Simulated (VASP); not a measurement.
# Ti14W (a cell with a defect) in VASP: settings compared

The runs below take Ti14W (a cell with a defect) through single point, with PBEsol, PBE.

Everything below comes from runs of VASP 6.6.1. Logs are shortened: lines on timing, memory, paths and dates and some standing lists are left out, and cuts for length are marked.

**1. The cell of the first run**

The cell holds a defect, 15 atoms: a = 5.879 Å, b = 5.879 Å, c = 9.297 Å, α = 90.00°, β = 90.00°, γ = 120.00°.

**2. Single point, PBEsol**

File INCAR:

```
PREC = Accurate
ENCUT = 400
EDIFF = 1E-6
ISMEAR = 1
SIGMA = 0.1
LREAL = False
LASPH = True
NELM = 120
ALGO = Normal
ISIF = 2
LWAVE = False
LCHARG = False
GGA = PS
NBANDS = 104
GGA_COMPAT = False
```

File KPOINTS:

```
Automatic mesh
0
Gamma
  4 4 2
```

File POSCAR:

```
Ti14W
1.0
    5.8787149800      0.0000000600      0.0000000000
   -2.9393575400      5.0911164800      0.0000000000
    0.0000000000      0.0000000000      9.2970418700
Ti W
14 1
Direct
    0.1669339500      0.3393951500      0.1240304600
    0.3292566600      0.1766598000      0.8750415000
    0.1692738600      0.8426625900      0.1269191800
    0.3525117900      0.6756501400      0.3779809800
    0.1543128200      0.8616664400      0.6154892400
    0.3248979900      0.6717379200      0.8732878400
    0.6629359000      0.3368590300      0.1274864500
    0.8322599400      0.1553939100      0.3781578300
    0.6447481500      0.3523572900      0.6156890000
    0.8340800200      0.1812474400      0.8737026400
    0.6671108000      0.8392917800      0.1223666800
    0.8303540600      0.6774457100      0.3725556300
    0.6572809400      0.8507433300      0.6272420100
    0.8362530100      0.6697593200      0.8751970400
    0.1368482700      0.3702644800      0.6245426100
```

Potentials or basis: VASP PAW PBE potentials, release 64 (Ti_sv, W_sv).

Launch:

```bash
cat potpaw_PBE.64/Ti_sv/POTCAR potpaw_PBE.64/W_sv/POTCAR > POTCAR
mpirun -np 1 vasp_std > vasp.out
```

OUTCAR:

```text
PREC = Accurate
   ENCUT = 400
   EDIFF = 1E-6
   ISMEAR = 1
   LREAL = False
   LASPH = True
   NELM = 120
   ISIF = 2
   GGA = PS

 ion  position               nearest neighbor table
   1  0.167  0.339  0.124-   2 2.85  10 2.88   6 2.88   8 2.91   4 2.92
   2  0.329  0.177  0.875-   1 2.85   3 2.89   7 2.90   9 2.90   5 2.90  15 3.05
   3  0.169  0.843  0.127-  12 2.86   6 2.89  14 2.89   2 2.89   7 2.90
   4  0.353  0.676  0.378-  13 2.79  15 2.79  12 2.80   8 2.82  11 2.87   1 2.92
   5  0.154  0.862  0.615-  12 2.80  15 2.84   9 2.88  13 2.89   2 2.90  14 2.91  15 3.04
   6  0.325  0.672  0.873-  15 2.78  13 2.85  14 2.87   1 2.88  10 2.88   3 2.89  11 2.90
   7  0.663  0.337  0.127-  12 2.86  10 2.89  14 2.89   2 2.90   3 2.90
   8  0.832  0.155  0.378-  13 2.79  15 2.79  12 2.80   4 2.82  11 2.87   1 2.91
   9  0.645  0.352  0.616-  12 2.80  15 2.84   5 2.88  13 2.90   2 2.90  14 2.91  15 3.04
  10  0.834  0.181  0.874-  15 2.79  13 2.84  14 2.87   1 2.88   6 2.88   7 2.89  11 2.89
  11  0.667  0.839  0.122-  12 2.85   4 2.87   8 2.87  14 2.87  10 2.89   6 2.90
  12  0.830  0.677  0.373-   5 2.80   4 2.80   8 2.80   9 2.80  11 2.85   3 2.86   7 2.86
  13  0.657  0.851  0.627-   8 2.79   4 2.79  10 2.84   6 2.85   5 2.89   9 2.90  15 2.94  15 2.95

  14  0.836  0.670  0.875-  10 2.87   6 2.87  11 2.87   3 2.89   7 2.89   9 2.91   5 2.91
  15  0.137  0.370  0.625-   6 2.78   8 2.79  10 2.79   4 2.79   5 2.84   9 2.84  13 2.94  13 2.95
                             9 3.04   5 3.04   2 3.05

  LATTYP: Found a hexagonal cell.
 ALAT       =     5.8787149800
 C/A-ratio  =     1.5814751866

  Lattice vectors:

 A1 = (   5.8787149800,   0.0000000600,   0.0000000000)
 A2 = (  -2.9393575400,   5.0911164800,   0.0000000000)
 A3 = (   0.0000000000,   0.0000000000,   9.2970418700)

Analysis of symmetry for initial positions (statically):
=====================================================================
 Subroutine PRICEL returns:
 Original cell was already a primitive cell.

 Routine SETGRP: Setting up the symmetry group for a
 hexagonal supercell.

 Subroutine GETGRP returns: Found  1 space group operations
 (whereof  1 operations were pure point group operations)
 out of a pool of 24 trial point group operations.

The static configuration has the point symmetry C_1 .

Analysis of symmetry for dynamics (positions and initial velocities):
=====================================================================
 Subroutine PRICEL returns:
 Original cell was already a primitive cell.

 Routine SETGRP: Setting up the symmetry group for a
 hexagonal supercell.

 Subroutine GETGRP returns: Found  1 space group operations
 (whereof  1 operations were pure point group operations)
 out of a pool of 24 trial point group operations.

The dynamic configuration has the point symmetry C_1 .

 Subroutine INISYM returns: Found  1 space group operations
 (whereof  1 operations are pure point group operations),
 and found     1 'primitive' translations

----------------------------------------------------------------------------------------

                                     Primitive cell

  volume of cell :     278.2532

  direct lattice vectors                    reciprocal lattice vectors
     5.878714980  0.000000060  0.000000000     0.170105201  0.098210286  0.000000000
    -2.939357540  5.091116480  0.000000000    -0.000000002  0.196420569  0.000000000
     0.000000000  0.000000000  9.297041870     0.000000000  0.000000000  0.107561095

  length of vectors
     5.878714980  5.878714975  9.297041870     0.196420569  0.196420569  0.107561095

  position of ions in fractional coordinates (direct lattice)
     0.166933950  0.339395150  0.124030460
     0.329256660  0.176659800  0.875041500
     0.169273860  0.842662590  0.126919180
     0.352511790  0.675650140  0.377980980
     0.154312820  0.861666440  0.615489240
     0.324897990  0.671737920  0.873287840
     0.662935900  0.336859030  0.127486450
     0.832259940  0.155393910  0.378157830
     0.644748150  0.352357290  0.615689000
     0.834080020  0.181247440  0.873702640
     0.667110800  0.839291780  0.122366680
     0.830354060  0.677445710  0.372555630
     0.657280940  0.850743330  0.627242010
     0.836253010  0.669759320  0.875197040
     0.136848270  0.370264480  0.624542610

  ion indices of the primitive-cell ions
   primitive index   ion index
                 1           1
                 2           2
                 3           3
                 4           4
                 5           5
                 6           6
                 7           7
                 8           8
[... 30 lines left out ...]
 ===========================================

 Found     20 irreducible k-points:

 Following reciprocal coordinates:
            Coordinates               Weight
  0.000000  0.000000  0.000000      1.000000
  0.250000  0.000000  0.000000      2.000000
  0.000000  0.250000  0.000000      2.000000
 -0.250000  0.250000  0.000000      2.000000
  0.500000  0.000000  0.000000      1.000000
  0.000000  0.500000  0.000000      1.000000
[... 12 lines left out ...]
 -0.250000  0.500000  0.500000      2.000000
  0.500000  0.250000  0.500000      2.000000
   k-points           NKPTS =     20   k-points in BZ     NKDIM =     20   number of bands    NBANDS=    104
   number of dos      NEDOS =    301   number of ions     NIONS =     15
   total plane-waves  NPLWV = 102400
   dimension x,y,z NGX =    40 NGY =   40 NGZ =   64
   dimension x,y,z NGXF=    80 NGYF=   80 NGZF=  128
   ions per type =              14   1
   NGX,Y,Z   is equivalent  to a cutoff of  11.31, 11.31, 11.44 a.u.
   NGXF,Y,Z  is equivalent  to a cutoff of  22.62, 22.62, 22.89 a.u.
 SYSTEM =  unknown system
   PREC   = accura    normal or accurate (medium, high low for compatibility)
   ISTART =      0    job   : 0-new  1-cont  2-samecut
   ICHARG =      2    charge: 1-file 2-atom 10-const
   ISPIN  =      1    spin polarized calculation?
   LNONCOLLINEAR =      F non collinear calculations
   LSORBIT =      F    spin-orbit coupling
   LASPH  =      T    aspherical Exc in radial PAW
   ENCUT  =  400.0 eV  29.40 Ry    5.42 a.u.   9.59  9.59 15.16*2*pi/ulx,y,z
   NELM   =    120;   NELMIN=  2; NELMDL= -5     # of ELM steps
   EDIFF  = 0.1E-05   stopping-criterion for ELM
   LREAL  =      F    real-space projection
   EDIFFG = 0.1E-04   stopping-criterion for IOM
   NSW    =      0    number of steps for IOM
   IBRION =     -1    ionic relax: 0-MD 1-quasi-New 2-CG
   NFREE  =      0    steps in history (QN), initial steepest desc. (CG)
   ISIF   =      2    stress and relaxation
   ISYM   =      2    0-nonsym 1-usesym 2-fastsym
   POTIM  = 0.5000    time-step for ionic-motion
   TEBEG  =    0.0;   TEEND  =   0.0 temperature during run
   PSTRESS=    0.0 pullay stress
   NELECT =     182.0000    total number of electrons
   NUPDOWN=      -1.0000    fix difference up-down
   EMIN   =  10.00;   EMAX   =-10.00  energy-range for DOS
   EFERMI =   0.00;   METHOD = LEGACY
   ISMEAR =     1;   SIGMA  =   0.10  broadening in eV -4-tet -1-fermi 0-gaus
   EFERMI_NEDOS =   21; number of points for ismear=-14 and -15
   IALGO  =     38    algorithm
   IMIX   =      4    mixing-type and parameters
     AMIX     =   0.40;   BMIX     =  1.00
     AMIX_MAG =   1.60;   BMIX_MAG =  1.00
  volume/ion in A,a.u.               =      18.55       125.18
  Fermi-wavevector in a.u.,A,eV,Ry     =   1.421080  2.685452 27.476538  2.019469
  Thomas-Fermi vector in A             =   2.541928
   LORBIT       =      0    0 simple, 1 ext, 2 COOP (PROOUT), +10 PAW based schemes
   GGA     = PS    functional components
   LHFCALC =     F    Hartree Fock is set to
   AEXX    =    0.0000 exact exchange contribution
   IVDW    =     0    specifies the selected vdW correction
   LEPSILON=     F    determine dielectric tensor
   LRPA    =     F    only Hartree local field effects (RPA)
 non-spin polarized calculation
 Methfessel and Paxton  Order N= 1 SIGMA  =   0.10
  energy-cutoff  :      400.00
  volume of cell :      278.25
 maximum number of plane-waves:      5107
 NGX is ok and might be reduce to    40
   NGX = 19   NGY = 19   NGZ = 31

 number of electron     182.0000012 magnetization

 Free energy of the ion-electron system (eV)
  ---------------------------------------------------
  ext. energy  EPLUGINS =         0.00000000
  ---------------------------------------------------
  free energy    TOTEN  =      -127.32548759 eV

  energy without entropy =     -127.34030626  energy(sigma->0) =     -127.33042714

 E-fermi :   7.4877     XC(G=0): -11.3679

 val. band max:        7.4763379107   @ k =   0.5000   0.5000   0.5000
 cond. band min:       7.5013788764   @ k =   0.2500   0.2500   0.0000
 fundamental gap:      0.0250409657
 Fermi energy:         7.4876865250

 k-point     1 :       0.0000    0.0000    0.0000
  band No.  band energies     occupation
      1     -66.0418      2.00000
      2     -49.1234      2.00000
      3     -49.0859      2.00000
      4     -49.0560      2.00000
      5     -49.0463      2.00000
      6     -49.0303      2.00000
[... 2109 lines left out ...]
    102       8.1766     -0.00000
    103       8.2213     -0.00000
 [bands above 103 left out]

------------------------ aborting loop because EDIFF is reached ----------------------------------------

  FORCE on cell =-STRESS in cart. coord.  units (eV):
  Direction    XX          YY          ZZ          XY          YZ          ZX
  --------------------------------------------------------------------------------------
  -------------------------------------------------------------------------------------
  Total      -14.9631474    -14.2174718    -15.7375472      0.6550405      0.5044371     -0.8648686
  in kB      -86.1575440    -81.8639563    -90.6165241      3.7717117      2.9045399     -4.9798987
  external PRESSURE =     -86.2126748 kB  Pullay stress =       0.0000000 kB

 VOLUME and BASIS-vectors are now :
 -----------------------------------------------------------------------------
  energy-cutoff  :      400.00
  volume of cell :      278.25
      direct lattice vectors                 reciprocal lattice vectors
     5.878714980  0.000000060  0.000000000     0.170105201  0.098210286  0.000000000
    -2.939357540  5.091116480  0.000000000    -0.000000002  0.196420569  0.000000000
     0.000000000  0.000000000  9.297041870     0.000000000  0.000000000  0.107561095

 POSITION                                       TOTAL-FORCE (eV/Angst)
 -----------------------------------------------------------------------------------
     -0.01625      1.72790      1.15312        -0.027640      0.016445     -0.056775
      1.41634      0.89940      8.13530        -0.013052      0.006921     -0.007987
     -1.48177      4.29009      1.17997        -0.009502     -0.038821     -0.048862
      0.08634      3.43981      3.51410         0.047306      0.002396      0.056749
     -1.62558      4.38684      5.72223        -0.002129     -0.069489      0.047992
     -0.06450      3.41990      8.11899        -0.016957     -0.038333     -0.036119
      2.90706      1.71499      1.18525         0.033951      0.028366     -0.053839
      4.43586      0.79113      3.51575         0.017195     -0.046014      0.055126
      2.75459      1.79389      5.72409         0.062624      0.048026      0.040464
      4.37057      0.92275      8.12285         0.029447      0.041963     -0.039369
      1.45478      4.27293      1.13765         0.013431     -0.006301      0.018025
      2.89016      3.44896      3.46367        -0.048121      0.018370      0.014275
      1.36333      4.33123      5.83150        -0.013829     -0.000153     -0.027539
      2.94743      3.40982      8.13674         0.012870     -0.008794      0.000282
     -0.28385      1.88506      5.80640        -0.085594      0.045418      0.037575
 -----------------------------------------------------------------------------------
    total drift:                               -0.002210      0.000143      0.001084

  FREE ENERGIE OF THE ION-ELECTRON SYSTEM (eV)
  ---------------------------------------------------
  free  energy   TOTEN  =      -127.3254875869 eV

  energy  without entropy=     -127.3403062587  energy(sigma->0) =     -127.33042714
```

It took 15 min on 1 thread of Intel Xeon 6975P-C, shared host; peak memory 0.47 GiB.

What came out:

- Free energy: -127.3255 eV
- Pressure: -8.6 GPa
- Largest force: 0.104 eV/Å
- Band gap on the k mesh: zero (band 91 reaches 7.94 eV, above the bottom of band 92 at 7.36 eV)

Forces in eV/Å, atoms in the order of the input:
```
Ti  -0.028  0.016 -0.057
Ti  -0.013  0.007 -0.008
Ti  -0.010 -0.039 -0.049
Ti   0.047  0.002  0.057
Ti  -0.002 -0.069  0.048
Ti  -0.017 -0.038 -0.036
Ti   0.034  0.028 -0.054
Ti   0.017 -0.046  0.055
Ti   0.063  0.048  0.040
Ti   0.029  0.042 -0.039
Ti   0.013 -0.006  0.018
Ti  -0.048  0.018  0.014
Ti  -0.014  0.000 -0.028
Ti   0.013 -0.009  0.000
W   -0.086  0.045  0.038
```

Stress tensor (GPa, compression positive):
```
-8.62  0.38 -0.50
 0.38 -8.19  0.29
-0.50  0.29 -9.06
```

Caveat: the PAW data sets were made with another functional, which shifts forces and pressure a little; spin-orbit coupling is left out, which moves the levels of the heavy elements.

**3. Single point, PBE**

File INCAR:

```
  PREC = Accurate
  ENCUT = 400
  EDIFF = 1E-6
  ISMEAR = 1
  SIGMA = 0.1
  LREAL = False
  LASPH = True
  NELM = 120
  ALGO = Normal
  ISIF = 2
  LWAVE = False
  LCHARG = False
  GGA = PE
  NBANDS = 104
  GGA_COMPAT = False
```

File KPOINTS:

```
regular mesh
0
Gamma
  4 4 2
```

File POSCAR:

```
Ti14W
1.0
    5.8787149800      0.0000000600      0.0000000000
   -2.9393575400      5.0911164800      0.0000000000
    0.0000000000      0.0000000000      9.2970418700
Ti W
14 1
Direct
    0.1669338540      0.3393951006      0.1240304192
    0.3292567390      0.1766598709      0.8750414501
    0.1692737962      0.8426625096      0.1269191875
    0.3525118297      0.6756502218      0.3779809803
    0.1543127405      0.8616663964      0.6154892147
    0.3248980293      0.6717379172      0.8732878816
    0.6629359264      0.3368591088      0.1274864647
    0.8322600330      0.1553939992      0.3781578107
    0.6447482221      0.3523572812      0.6156889557
    0.8340800866      0.1812474638      0.8737026372
    0.6671108379      0.8392917304      0.1223666641
    0.8303541051      0.6774456966      0.3725555987
    0.6572808153      0.8507432461      0.6272419853
    0.8362530351      0.6697593668      0.8751970911
    0.1368482606      0.3702645577      0.6245426321
```

Potentials or basis: VASP PAW PBE potentials, release 64 (Ti_sv, W_sv).

Launch:

```bash
cat potpaw_PBE.64/Ti_sv/POTCAR potpaw_PBE.64/W_sv/POTCAR > POTCAR
mpirun -np 1 vasp_std > vasp.out
```

Run time: 8.9 min. Hardware: 1 thread of AMD EPYC 9R45 (Zen 5), shared host; peak memory 0.44 GiB.

Results (log left out):

- Free energy: -119.9095 eV
- Pressure: -4.6 GPa
- Largest force: 0.023 eV/Å
- Band gap on the k mesh: zero (band 91 reaches 8.08 eV, above the bottom of band 92 at 7.49 eV)

Forces on the atoms (eV/Å):
```
Ti  -0.005  0.003 -0.001
Ti  -0.002  0.001 -0.009
Ti  -0.006 -0.010  0.006
Ti   0.003 -0.001  0.011
Ti  -0.001 -0.012  0.004
Ti  -0.002  0.001 -0.003
Ti   0.010  0.011  0.001
Ti  -0.002 -0.007  0.009
Ti   0.014  0.018 -0.004
Ti   0.004  0.010 -0.007
Ti   0.011 -0.005  0.003
Ti  -0.008 -0.005  0.003
Ti  -0.014 -0.001 -0.005
Ti  -0.005  0.001 -0.003
W    0.003 -0.006 -0.006
```

Stress tensor (GPa, compression positive):
```
-4.64  0.42 -0.50
 0.42 -4.16  0.29
-0.50  0.29 -4.97
```

Levels at points of the mesh, in eV from the Fermi level:
| k point | band 88 | band 89 | band 90 | band 91 | band 92 | band 93 | band 94 | band 95 | band 96 | band 97 |
| --- | --- | --- | --- | --- | --- | --- | --- | --- | --- | --- |
| (0.00, 0.00, 0.00) | -0.23 | 0.05 | 0.24 | 0.37 | 0.54 | 0.56 | 0.58 | 0.62 | 0.73 | 0.78 |
| (0.50, 0.00, 0.00) | -0.40 | -0.36 | -0.31 | -0.14 | -0.09 | -0.02 | 0.08 | 0.14 | 0.18 | 0.23 |
| (0.00, 0.50, 0.00) | -0.40 | -0.37 | -0.31 | -0.14 | -0.09 | -0.02 | 0.08 | 0.14 | 0.18 | 0.23 |
| (0.50, 0.50, 0.00) | -0.44 | -0.27 | -0.24 | -0.14 | -0.11 | 0.02 | 0.09 | 0.15 | 0.18 | 0.32 |
| (0.00, 0.00, 0.50) | -0.48 | 0.14 | 0.41 | 0.46 | 0.57 | 0.58 | 0.67 | 0.72 | 0.78 | 0.79 |
| (0.50, 0.00, 0.50) | -0.50 | -0.34 | -0.28 | -0.19 | -0.09 | 0.12 | 0.25 | 0.30 | 0.33 | 0.35 |
| (0.00, 0.50, 0.50) | -0.51 | -0.35 | -0.28 | -0.19 | -0.09 | 0.12 | 0.26 | 0.30 | 0.33 | 0.35 |
| (0.50, 0.50, 0.50) | -0.32 | -0.30 | -0.24 | -0.14 | -0.02 | -0.01 | 0.16 | 0.29 | 0.35 | 0.39 |

Caveat: spin-orbit coupling is left out, which moves the levels of the heavy elements.
